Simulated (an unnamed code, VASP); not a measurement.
## Sb2Se3 in VASP and in the unnamed code

```
CELL_PARAMETERS angstrom
6.30320 0.00000 0.00000
-3.15160 5.45873 0.00000
0.00000 0.00000 5.12047
ATOMIC_POSITIONS crystal
Sb 0.00000 0.00000 0.50000
Sb 0.33333 0.66667 0.00000
Se 0.88291 0.11709 0.00000
Se 0.88291 0.76581 0.00000
Se 0.23419 0.11709 0.00000
```

Alike in both runs: task relaxation of cell and atoms; functional PBE; k mesh 2 × 2 × 3; occupations gaussian, width 0.15 eV; no spin polarisation.

```csv
,VASP,unnamed code
version,VASP 6.6.1,unnamed code
potentials or method,"VASP PAW PBE potentials, release 64 (Sb, Se), cutoff 500 eV","scalar-relativistic, plane waves, PAW"
valence electrons in the cell,28,78
```

The unnamed code gave:

- gap on the k mesh at the Fermi level, each at its own relaxed structure (eV): none
- relaxed volume (Å³/atom): 29.01
- relaxed length of the cell vector where the two differ most in proportion (Å): 3.979

Task: What did VASP give for the same quantities?

Result: gap on the k mesh at the Fermi level, each at its own relaxed structure (eV): none; relaxed volume (Å³/atom): 28.91; relaxed length of the cell vector where the two differ most in proportion (Å): 4.029.

A gap of «none» marks a metal or a gap that the smearing closes. VASP's potentials hold 28 valence electrons a cell and the unnamed code's 78, so a difference there can come from the potentials and not from the codes.

The k mesh is coarse, so the values compare programs but aren't converged. Neither program's run includes spin-orbit coupling. Noted on VASP's run: the volume moved by over 15 %.

How long it took:

|  | VASP | unnamed code |
| --- | --- | --- |
| wall time | not given | 18 s |
| run on | 1 core | 1 thread |
| processor | Intel Xeon Platinum 8559C (Emerald Rapids) | Intel Xeon 6975P-C (Granite Rapids) |
| launch command | `mpirun -np 1 vasp_std > vasp.out` | `dft run input.yaml --threads 1 --pin off --max-ram 2560MiB --backend cpu --events-out ev --progress --plain --runs-dir out` |

Each run was timed once on a host shared with other jobs, which can slow it. The unnamed code's time covers its whole relaxation, of 10 steps. The unnamed code was a development build.
